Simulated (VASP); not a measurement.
# Ta2F (R-3m) in VASP: a series of runs, part 2 of 2

VASP 6.6.1.

## 5. Single point, PBE

This run uses another cell than the first one, of 16.34 Å³/atom.

INCAR

```
ALGO     = Normal         # electronic algorithm
EDIFF    = 1E-6           # SCF threshold, eV
ENCUT    = 520            # plane-wave cutoff, eV
GGA      = PE             # functional
ISIF     = 2              # what is computed and relaxed
ISMEAR   = 0              # smearing method
LASPH    = True           # aspherical terms in the spheres
LCHARG   = False          # write CHGCAR
LREAL    = False          # projectors in reciprocal space
LWAVE    = False          # write WAVECAR
NBANDS   = 22             # bands
NELM     = 60             # most SCF steps
PREC     = Accurate       # precision mode
SIGMA    = 0.1            # smearing width, eV
```

KPOINTS

```
k-points
0
Gamma
  18 18 18
```

POSCAR

```
Ta2F
1.0
    1.5697567041      0.9062994557      5.7426595139
   -1.5697567041      0.9062994557      5.7426595139
    0.0000000000     -1.8125989113      5.7426595139
Ta F
2 1
Direct
    0.7769918459      0.7769918459      0.7769918459
    0.2230081541      0.2230081541      0.2230081541
    0.0000000000      0.0000000000      0.0000000000
```

Potentials or basis: VASP PAW PBE potentials, release 64 (Ta_pv, F).

On the command line:

```sh
cat potpaw_PBE.64/Ta_pv/POTCAR potpaw_PBE.64/F/POTCAR > POTCAR
mpirun -np 1 vasp_std > vasp.out
```

OUTCAR:

```text
EDIFF = 1E-6
   ENCUT = 520
   GGA = PE
   ISIF = 2
   ISMEAR = 0
   LASPH = True
   LREAL = False
   NELM = 60
   PREC = Accurate

 ion  position               nearest neighbor table
   1  0.777  0.777  0.777-   3 2.63   3 2.63   3 2.63   2 2.66   2 2.66   2 2.66
   2  0.223  0.223  0.223-   3 2.63   3 2.63   3 2.63   1 2.66   1 2.66   1 2.66
   3  0.000  0.000  0.000-   1 2.63   2 2.63   1 2.63   1 2.63   2 2.63   2 2.63

  LATTYP: Found a trigonal (rhomboedric) cell.
 ALAT       =     6.0219310114
 COS(alpha) =     0.8640988484

  Lattice vectors:

 A1 = (   1.5697567041,   0.9062994557,   5.7426595139)
 A2 = (  -1.5697567041,   0.9062994557,   5.7426595139)
 A3 = (   0.0000000000,  -1.8125989113,   5.7426595139)

Analysis of symmetry for initial positions (statically):
=====================================================================
 Subroutine PRICEL returns:
 Original cell was already a primitive cell.

 Routine SETGRP: Setting up the symmetry group for a
 trigonal (rhombohedral) supercell.

 Subroutine GETGRP returns: Found 12 space group operations
 (whereof 12 operations were pure point group operations)
 out of a pool of 12 trial point group operations.

The static configuration has the point symmetry D_3d.

Analysis of symmetry for dynamics (positions and initial velocities):
=====================================================================
 Subroutine PRICEL returns:
 Original cell was already a primitive cell.

 Routine SETGRP: Setting up the symmetry group for a
 trigonal (rhombohedral) supercell.

 Subroutine GETGRP returns: Found 12 space group operations
 (whereof 12 operations were pure point group operations)
 out of a pool of 12 trial point group operations.
[... 116 lines left out ...]
   EMIN   =  10.00;   EMAX   =-10.00  energy-range for DOS
   EFERMI =   0.00;   METHOD = LEGACY
   ISMEAR =     0;   SIGMA  =   0.10  broadening in eV -4-tet -1-fermi 0-gaus
   EFERMI_NEDOS =   21; number of points for ismear=-14 and -15
   IALGO  =     38    algorithm
   IMIX   =      4    mixing-type and parameters
     AMIX     =   0.40;   BMIX     =  1.00
     AMIX_MAG =   1.60;   BMIX_MAG =  1.00
  volume/ion in A,a.u.               =      16.34       110.27
  Fermi-wavevector in a.u.,A,eV,Ry     =   1.374310  2.597069 25.697704  1.888728
  Thomas-Fermi vector in A             =   2.499748
   LORBIT       =      0    0 simple, 1 ext, 2 COOP (PROOUT), +10 PAW based schemes
   GGA     = PE    functional components
   LHFCALC =     F    Hartree Fock is set to
   AEXX    =    0.0000 exact exchange contribution
   IVDW    =     0    specifies the selected vdW correction
   LEPSILON=     F    determine dielectric tensor
   LRPA    =     F    only Hartree local field effects (RPA)
 non-spin polarized calculation
 Gauss-broadening in eV      SIGMA  =   0.10
  energy-cutoff  :      520.00
  volume of cell :       49.02
 maximum number of plane-waves:      1334
 NGX is ok and might be reduce to    48

 number of electron      28.9999999 magnetization

 Free energy of the ion-electron system (eV)
  ---------------------------------------------------
  ext. energy  EPLUGINS =         0.00000000
  ---------------------------------------------------
  free energy    TOTEN  =       -26.81969532 eV

  energy without entropy =      -26.79797116  energy(sigma->0) =      -26.80883324

 E-fermi :   5.1727     XC(G=0): -11.6016

 val. band max:        5.1718972566   @ k =   0.4444   0.2222   0.1667
 cond. band min:       5.1729772676   @ k =  -0.2222   0.0556   0.0556
 fundamental gap:      0.0010800110
 Fermi energy:         5.1727000152

 k-point     1 :       0.0000    0.0000    0.0000
  band No.  band energies     occupation
      1     -29.8156      2.00000
      2     -29.0281      2.00000
      3     -29.0281      2.00000
      4     -28.7533      2.00000
      5     -28.7111      2.00000
      6     -28.7111      2.00000
[... 589 lines left out ...]
     21      10.2634      0.00000
     22      10.7346      0.00000

 [... further k-points ...]

------------------------ aborting loop because EDIFF is reached ----------------------------------------

  FORCE on cell =-STRESS in cart. coord.  units (eV):
  Direction    XX          YY          ZZ          XY          YZ          ZX
  --------------------------------------------------------------------------------------
  -------------------------------------------------------------------------------------
  Total       -0.0007640     -0.0007640     -0.0089949      0.0000000     -0.0000000     -0.0000000
  in kB       -0.0249708     -0.0249708     -0.2939950      0.0000000     -0.0000000     -0.0000000
  external PRESSURE =      -0.1146455 kB  Pullay stress =       0.0000000 kB

 VOLUME and BASIS-vectors are now :
 -----------------------------------------------------------------------------
  energy-cutoff  :      520.00
  volume of cell :       49.02
      direct lattice vectors                 reciprocal lattice vectors
     1.569756704  0.906299456  5.742659514     0.318520697  0.183898010  0.058045115
    -1.569756704  0.906299456  5.742659514    -0.318520697  0.183898010  0.058045115
     0.000000000 -1.812598911  5.742659514     0.000000000 -0.367796021  0.058045115

 POSITION                                       TOTAL-FORCE (eV/Angst)
 -----------------------------------------------------------------------------------
      0.00000      0.00000     13.38600         0.000000      0.000000      0.003109
      0.00000      0.00000      3.84198         0.000000     -0.000000     -0.003109
      0.00000      0.00000      0.00000        -0.000000      0.000000      0.000000
 -----------------------------------------------------------------------------------
    total drift:                                0.000000     -0.000000      0.000000

  FREE ENERGIE OF THE ION-ELECTRON SYSTEM (eV)
  ---------------------------------------------------
  free  energy   TOTEN  =       -26.8196953197 eV

  energy  without entropy=      -26.7979711649  energy(sigma->0) =      -26.80883324
```

OSZICAR:

```text
N       E                     dE             d eps       ncg     rms          rms(c)
DAV:   1     0.234838910127E+03    0.23484E+03   -0.15596E+04 25552   0.131E+03
DAV:   2    -0.199692382791E+02   -0.25481E+03   -0.24491E+03 29788   0.381E+02
DAV:   3    -0.289545043944E+02   -0.89853E+01   -0.87812E+01 31344   0.677E+01
DAV:   4    -0.290543945164E+02   -0.99890E-01   -0.99546E-01 27462   0.722E+00
DAV:   5    -0.290554327267E+02   -0.10382E-02   -0.10381E-02 30032   0.691E-01    0.179E+01
DAV:   6    -0.271075570136E+02    0.19479E+01   -0.48625E+00 25728   0.153E+01    0.832E+00
DAV:   7    -0.268456130111E+02    0.26194E+00   -0.11708E+00 28942   0.719E+00    0.221E+00
DAV:   8    -0.268205581799E+02    0.25055E-01   -0.83156E-02 30794   0.232E+00    0.735E-01
DAV:   9    -0.268194787673E+02    0.10794E-02   -0.11304E-02 30510   0.850E-01    0.215E-01
DAV:  10    -0.268196772323E+02   -0.19846E-03   -0.19284E-03 30236   0.390E-01    0.845E-02
DAV:  11    -0.268197000209E+02   -0.22789E-04   -0.48169E-04 29104   0.156E-01    0.318E-02
DAV:  12    -0.268196958206E+02    0.42003E-05   -0.50080E-05 26818   0.554E-02    0.677E-03
DAV:  13    -0.268196953197E+02    0.50086E-06   -0.44055E-06 26662   0.159E-02
   1 F= -.26819695E+02 E0= -.26808833E+02  d E =-.217242E-01
```

Run time: 19 min. Hardware: 1 thread of Intel Xeon Platinum 8488C (Sapphire Rapids), shared host; peak memory 0.73 GiB.

Results:

```
Free energy            : -26.8197 eV
Pressure               : 0.0 GPa
Largest force          : 0.003 eV/Å
Band gap on the k mesh : zero (an odd number of electrons rules out a gap without spin polarisation)
```

Forces in eV/Å, atoms in the order of the input:
```
Ta   0.000  0.000  0.003
Ta   0.000  0.000 -0.003
F    0.000  0.000  0.000
```

Caveat: spin-orbit coupling is left out, which moves the levels of the heavy elements.

## 6. The runs side by side

| task | cell | k mesh | cutoff (eV) | gap on the mesh (eV) | pressure (GPa) | largest force (eV/Å) |
| --- | --- | --- | --- | --- | --- | --- |
| single point | a = 5.754 Å, angles 32.4°, 3 atoms, atomic positions A | 6 × 6 × 6 | 520 | none | 3.3 | 3.98 |
| single point | a = 5.989 Å, angles 30.5°, 3 atoms, atomic positions B | 6 × 6 × 6 | 520 | none | 0.1 | - |
| relaxation of cell and atoms | relaxed from a = 5.754 Å, angles 32.4°, 3 atoms, atomic positions A | 6 × 6 × 6 | 600 | none | 0.3 | 0.01 |
| single point | a = 6.022 Å, angles 30.2°, 3 atoms, atomic positions C | 18 × 18 × 18 | 520 | none | 0.0 | - |

Alike in all rows: level PBE; potentials or basis VASP PAW PBE potentials, release 64 (Ta_pv, F); no spin polarisation; smearing gaussian 0.1 eV.

Caveats: some runs use coarse meshes; spin-orbit coupling is left out, which moves the levels of the heavy elements; forces of over 1 eV/Å act on the atoms, so gaps and moduli don't describe the material at rest (at least some runs).

Total energies depend on the potentials used, so only differences within one code and one set of settings carry meaning.

The gap in the log of VASP goes by the Fermi energy; the results here count the filled bands.